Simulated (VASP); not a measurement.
P: electric field gradients with PBE

P:

```
CELL_PARAMETERS angstrom
5.50300 0.00000 0.00000
-1.99327 10.70009 0.00000
-1.88123 -1.26579 10.78810
ATOMIC_POSITIONS crystal
P 0.07419 0.00247 0.67802
P 0.92581 0.99753 0.32198
P 0.59157 0.17722 0.52922
P 0.40843 0.82278 0.47078
P 0.16263 0.05123 0.18938
P 0.83737 0.94877 0.81062
P 0.77774 0.37360 0.55505
P 0.22226 0.62640 0.44495
P 0.68802 0.31490 0.02641
P 0.31198 0.68510 0.97359
P 0.24034 0.01126 0.87186
P 0.75966 0.98874 0.12814
P 0.51500 0.30808 0.67157
P 0.48500 0.69192 0.32843
P 0.37833 0.31956 0.47750
P 0.62167 0.68044 0.52250
P 0.06563 0.37416 0.13526
P 0.93437 0.62584 0.86474
P 0.01211 0.14518 0.81346
P 0.98789 0.85482 0.18654
P 0.79376 0.49419 0.14244
P 0.20624 0.50581 0.85756
P 0.75015 0.31893 0.22608
P 0.24985 0.68107 0.77392
```

- Program: VASP 6.6.1
- Task: electric field gradients
- Functional: PBE
- Potentials or basis: VASP PAW PBE potentials, release 64 (P)
- Cutoff: 520 eV
- k mesh: 6 × 3 × 3
- Occupations: fermi-dirac, width 0.02 eV
- Spin: no spin polarisation
- Dipole correction: no
- Further INCAR settings: LREAL = Auto; ALGO = Normal; EDIFF = 1e-08; NBANDS = 78

The pressure is 3.4 GPa, the largest force is 1.068 eV/Å and the band gap on the k mesh is 3.21 eV (least direct gap 3.24 eV). The largest electric field gradient by atom is P -3.6, -4.9, +3.8, -5.2, -6.0, -8.8, -5.0, -5.4, -4.4, -3.7 (each value once) V/Å².

Forces in eV/Å, atoms in the order of the input:
```
P    0.268  0.009 -0.836
P   -0.268 -0.009  0.836
P    0.280 -0.761 -0.105
P   -0.280  0.761  0.105
P    0.729  0.526 -0.142
P   -0.729 -0.526  0.142
P    0.761  0.615 -0.133
P   -0.761 -0.615  0.133
P   -0.277 -0.355 -0.817
P    0.277  0.355  0.817
P    0.790 -0.244  0.675
P   -0.790  0.244 -0.675
P   -0.420 -0.142  0.856
P    0.420  0.142 -0.856
P   -0.626  0.304 -0.591
P    0.626 -0.304  0.591
P    0.956 -0.018 -0.019
P   -0.956  0.018  0.019
P   -0.343  0.756  0.026
P    0.343 -0.756 -0.026
P   -0.298  0.742  0.131
P    0.298 -0.742 -0.131
P   -0.353 -0.392  0.691
P    0.353  0.392 -0.691
```

Stress tensor (GPa, compression positive):
```
 3.54  0.06  0.06
 0.06  3.14 -0.10
 0.06 -0.10  3.43
```

Levels at points of the mesh, in eV from the valence-band top:
```csv
k point,band 57,band 58,band 59,band 60,band 61,band 62,band 63,band 64
"(0.00, 0.00, 0.00)",-0.41,-0.32,-0.21,-0.06,3.31,3.34,3.38,3.53
"(0.50, 0.00, 0.00)",-0.17,-0.10,-0.02,0.00,3.27,3.31,3.49,3.59
```

Electric field gradients, principal values (V/Å²):
```csv
atom,least,middle,greatest (by size)
1 P,0.296,3.266,-3.563
2 P,0.296,3.266,-3.563
3 P,1.038,3.818,-4.856
4 P,1.038,3.818,-4.856
5 P,-0.172,-3.670,3.842
6 P,-0.172,-3.670,3.842
7 P,1.641,3.605,-5.246
8 P,1.641,3.605,-5.246
9 P,1.900,3.316,-5.216
10 P,1.900,3.316,-5.216
11 P,1.745,4.224,-5.969
12 P,1.745,4.224,-5.969
13 P,2.769,6.025,-8.795
14 P,2.769,6.025,-8.795
15 P,1.497,3.545,-5.042
16 P,1.497,3.545,-5.042
17 P,1.642,3.727,-5.369
18 P,1.642,3.727,-5.369
19 P,0.142,4.265,-4.408
20 P,0.142,4.265,-4.408
21 P,0.434,3.258,-3.693
22 P,0.434,3.258,-3.693
23 P,0.277,3.289,-3.566
24 P,0.277,3.289,-3.566
```

Run time: 6.9 min on 4 MPI ranks on AMD EPYC 9R45 96-Core Processor (Zen 5), on a shared host, peak memory 1.1 GiB a rank.

Caveat: the cell stands under pressure; this functional lacks dispersion, which holds the molecules together, so the pressure and a relaxed volume are unreliable; without QUAD_EFG the Cq values of the log hold for a quadrupole moment of 1 mb, not for the nuclei; forces of over 1 eV/Å act on the atoms, so gaps and moduli don't describe the material at rest. A k mesh can miss the band edges.
